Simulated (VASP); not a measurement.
## B2Se: single point with PBE

The system is B2Se.

```
B Se
1.0
     0.00000    3.17934    3.17934
     3.17934    0.00000    3.17934
     3.17934    3.17934    0.00000
B Se
4 2
Direct
  0.12500 0.12500 0.12500
  0.62500 0.12500 0.12500
  0.12500 0.12500 0.62500
  0.12500 0.62500 0.12500
  0.50000 0.50000 0.50000
  0.75000 0.75000 0.75000
```

The cell was generated, and may not be a known phase.

- Program: VASP 6.6.1
- Task: single point
- Functional: PBE
- Potentials or basis: VASP PAW PBE potentials, release 64 (B, Se)
- Cutoff: 500 eV
- k mesh: 10 × 10 × 10
- Occupations: gaussian, width 0.1 eV
- Spin: no spin polarisation
- Dipole correction: no
- Further INCAR settings: ALGO = Normal; EDIFF = 1e-06; NBANDS = 21

```yaml
Pressure: 0.0 GPa
Band_gap_on_the_k_mesh: zero (bands 12 and 13 overlap by 3.06 eV)
```

Levels at points of the mesh, in eV from the Fermi level:
```tsv
k point	band 9	band 10	band 11	band 12	band 13	band 14	band 15	band 16
(0.00, 0.00, 0.00)	-5.75	-5.75	-2.20	-2.20	-2.16	-2.16	-2.16	4.44
(0.50, 0.00, 0.00)	-2.97	-2.04	-0.21	-0.21	-0.17	-0.17	1.84	3.68
(0.50, 0.50, 0.00)	-0.31	-0.31	0.37	0.37	1.02	1.02	1.38	1.38
```

Wall time 77 s on 1 thread of Intel(R) Xeon(R) Processor (Emerald Rapids) (shared host), peak memory 0.22 GiB.
